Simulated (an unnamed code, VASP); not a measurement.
One calculation of Ta2N, two programs

Contents of INCAR:

```
SYSTEM = Ta2N
ALGO     = Normal         ! electronic algorithm
EDIFF    = 1E-6           ! SCF threshold, eV
ENCUT    = 520            ! plane-wave cutoff, eV
GGA      = CA             ! functional
ISIF     = 2              ! what is computed and relaxed
ISMEAR   = 0              ! smearing method
LASPH    = .TRUE.         ! aspherical terms in the spheres
LCHARG   = .TRUE.         ! write CHGCAR
LELF     = .TRUE.         ! ELF
LREAL    = .FALSE.        ! projectors in reciprocal space
LVHAR    = .TRUE.       
LWAVE    = .FALSE.        ! write WAVECAR
NBANDS   = 50             ! bands
NELM     = 100            ! most SCF steps
PREC     = Accurate       ! precision mode
SIGMA    = 0.1            ! smearing width, eV
```

The input KPOINTS:

```
k-points
0
G
  6 6 4
  0 0 0
```

File POSCAR:

```
Ta2N
1.0
    5.2965720514      0.0000000000      0.0000000000
   -2.6482860257      4.5869659495      0.0000000000
    0.0000000000      0.0000000000      4.9391825701
Ta N
6 3
Direct
    0.6663616700      0.6663616700      0.7536182600
    0.0000000000      0.3336383300      0.7536182600
    0.3336383300      0.0000000000      0.7536182600
    0.3336383300      0.3336383300      0.2463817400
    0.0000000000      0.6663616700      0.2463817400
    0.6663616700      0.0000000000      0.2463817400
    0.6666666700      0.3333333300      0.5000000000
    0.3333333300      0.6666666700      0.5000000000
    0.0000000000      0.0000000000      0.0000000000
```

Input for the unnamed code:

```yaml
crystal:
  lattice:
    - [5.2965720514, 0.0, 0.0]
    - [-2.6482860257, 4.5869659495, 0.0]
    - [0.0, 0.0, 4.9391825701]
  atoms:
    - { symbol: Ta, position: [0.66636167, 0.66636167, 0.75361826] }
    - { symbol: Ta, position: [0.0, 0.33363833, 0.75361826] }
    - { symbol: Ta, position: [0.33363833, 0.0, 0.75361826] }
    - { symbol: Ta, position: [0.33363833, 0.33363833, 0.24638174] }
    - { symbol: Ta, position: [0.0, 0.66636167, 0.24638174] }
    - { symbol: Ta, position: [0.66636167, 0.0, 0.24638174] }
    - { symbol: "N", position: [0.66666667, 0.33333333, 0.5] }
    - { symbol: "N", position: [0.33333333, 0.66666667, 0.5] }
    - { symbol: "N", position: [0.0, 0.0, 0.0] }
basis:
  ecutwfc: 420
kpoints:
  mp_grid: { grid: [6, 6, 4] }
hamiltonian:
  xc: lda
scf:
  occupations: { method: gaussian, width: 0.1 }
output:
  forces: true
  stress: true
  eigenvalues: true
```

Alike in both runs: task single point; functional LDA; k mesh 6 × 6 × 4; occupations gaussian, width 0.1 eV; no spin polarisation.

|  | VASP | unnamed code |
| --- | --- | --- |
| version | VASP 6.6.1 | unnamed code |
| potentials or method | VASP PAW LDA potentials, release 64 (Ta_pv, N) | scalar-relativistic, plane waves, PAW |
| plane-wave cutoff (eV) | 520 | 420 |
| valence electrons in the cell | 81 | 93 |

VASP gave:

- gap on the k mesh at the Fermi level (eV): none
- pressure (GPa): -9.7
- traceless stress, the component that is largest in VASP (GPa): -0.25
- rms of the force components (eV/Å): 0.068

**Question.** Which values does the unnamed code return?

**Answer.** gap on the k mesh at the Fermi level (eV): none; pressure (GPa): -11.1; traceless stress, the component that is largest in VASP (GPa): -0.26; rms of the force components (eV/Å): 0.073.

LDA's correlation is that of Perdew and Zunger in VASP and of Perdew and Wang (1992) in the unnamed code. Atom by atom the forces differ by 0.005 eV/Å (rms over components). A gap of «none» marks a metal or a gap that the smearing closes. VASP's potentials hold 81 valence electrons a cell and the unnamed code's 93, so a difference there can come from the potentials and not from the codes.

Spin-orbit coupling is off throughout.

Run times:

- unnamed code: 11 s of wall time on 2 threads of an Intel Xeon at 2.5 GHz (Skylake/Cascade Lake), started by `dft run input.yaml --threads 2 --pin off --max-ram 6144MiB --backend cpu --events-out ev --progress --plain --runs-dir out`.

Each run was timed once on a shared host, so it is rough. A run may also have computed things that aren't shown. The unnamed code was a development build.
